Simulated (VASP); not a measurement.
A run of VASP 6.6.1:

Contents of INCAR:

```
SYSTEM = AlP
PREC = Accurate
ENCUT = 400
EDIFF = 1E-6
ISMEAR = 0
SIGMA = 0.02
LREAL = .FALSE.
LASPH = .TRUE.
NELM = 120
ALGO = Normal
ISIF = 2
LWAVE = .FALSE.
LCHARG = .FALSE.
LDIPOL = .TRUE.
IDIPOL = 3
DIPOL = 0.5 0.5 0.500
GGA = PE
NBANDS = 11
GGA_COMPAT = .FALSE.
NELMDL = -8
```

Contents of KPOINTS:

```
Automatic mesh
0
G
  9 9 1
  0 0 0
```

File POSCAR:

```
AlP
1.0
    4.0730000000      0.0000000000      0.0000000000
   -2.0365000000      3.5273214696      0.0000000000
    0.0000000000      0.0000000000     28.0000000000
Al P
1 1
Direct
    0.3333333333      0.6666666667      0.5000000000
    0.6666666667      0.3333333333      0.5000000000
```

Potentials or basis: VASP PAW PBE potentials, release 64 (Al, P).

Run with:

```sh
$ cat potpaw_PBE.64/Al/POTCAR potpaw_PBE.64/P/POTCAR > POTCAR
$ mpirun -np 1 vasp_std > vasp.out
```

Hardware: 1 thread of Intel(R) Xeon(R) Processor (Emerald Rapids), on a shared host.

Task: Estimate the wall time of this run.

Result: Run time: 71 s on 1 thread of Intel(R) Xeon(R) Processor (Emerald Rapids), on a shared host, peak memory 0.39 GiB. Counts: scf iterations 25, k points 12.
